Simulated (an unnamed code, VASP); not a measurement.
# Ca in VASP and in the unnamed code

Contents of INCAR:

```
ALGO = Fast
EDIFF = 1E-6
EDIFFG = -0.01
ENCUT = 600
GGA = PE
IBRION = 2
ISIF = 3
ISMEAR = 0
LASPH = T
LCHARG = F
LREAL = F
LWAVE = F
NELM = 60
NSW = 100
PREC = Accurate
SIGMA = 0.1
```

The input KPOINTS:

```
k-points
0
Gamma
  18 18 18
```

File POSCAR:

```
Ca
1.0
   -2.3080021168      2.3080021168      2.0029579836
    2.3080021168     -2.3080021168      2.0029579836
    2.3080021168      2.3080021168     -2.0029579836
Ca
1
Direct
    0.0000000000      0.0000000000      0.0000000000
```

Input for the unnamed code:

```yaml
crystal:
  lattice:
    - [-2.3080021168, 2.3080021168, 2.0029579836]
    - [2.3080021168, -2.3080021168, 2.0029579836]
    - [2.3080021168, 2.3080021168, -2.0029579836]
  atoms:
    - { symbol: Ca, position: [0.0, 0.0, 0.0] }
basis:
  ecutwfc: 420
kpoints:
  mp_grid: { grid: [18, 18, 18] }
hamiltonian:
  xc: pbe
scf:
  occupations: { method: gaussian, width: 0.1 }
output:
  forces: true
  stress: true
  eigenvalues: true
  write_density: true
  write_potential: true
  elf: true
  volumetric_format: npy
relax:
  adjacent_minimum: "off"
  f_tol: 0.01
  max_steps: 80
  cell: { stress_tol: 0.05 }
```

Alike in both runs: task relaxation of cell and atoms; functional PBE; k mesh 18 × 18 × 18; occupations gaussian, width 0.1 eV; no spin polarisation.

|  | VASP | unnamed code |
| --- | --- | --- |
| version | VASP 6.6.1 | unnamed code |
| potentials or method | VASP PAW PBE potentials, release 64 (Ca_sv) | scalar-relativistic, plane waves, PAW |
| plane-wave cutoff (eV) | 600 | 420 |
| valence electrons in the cell | 10 | 10 |

VASP gave:

| Property | Result |
| --- | --- |
| gap on the k mesh at the Fermi level, each at its own relaxed structure (eV) | none |
| relaxed volume (Å³/atom) | 42.19 |
| relaxed length of the cell vector where the two differ most in proportion (Å) | 3.803 |

Q: Estimate the unnamed code's values.

A: gap on the k mesh at the Fermi level, each at its own relaxed structure (eV): none; relaxed volume (Å³/atom): 42.09; relaxed length of the cell vector where the two differ most in proportion (Å): 3.800.

A gap of «none» marks a metal or a gap that the smearing closes.

Cost of the runs:

- unnamed code: 149 s of wall time on 1 thread of an Intel Xeon at 2.5 GHz (Skylake/Cascade Lake), started by `dft run input.yaml --threads 1 --pin off --max-ram 2560MiB --backend cpu --events-out ev --progress --plain --runs-dir out`.

Each run was timed once on a host shared with other jobs, which can slow it. The unnamed code's time covers its whole relaxation, of 7 steps. The unnamed code was a development build.
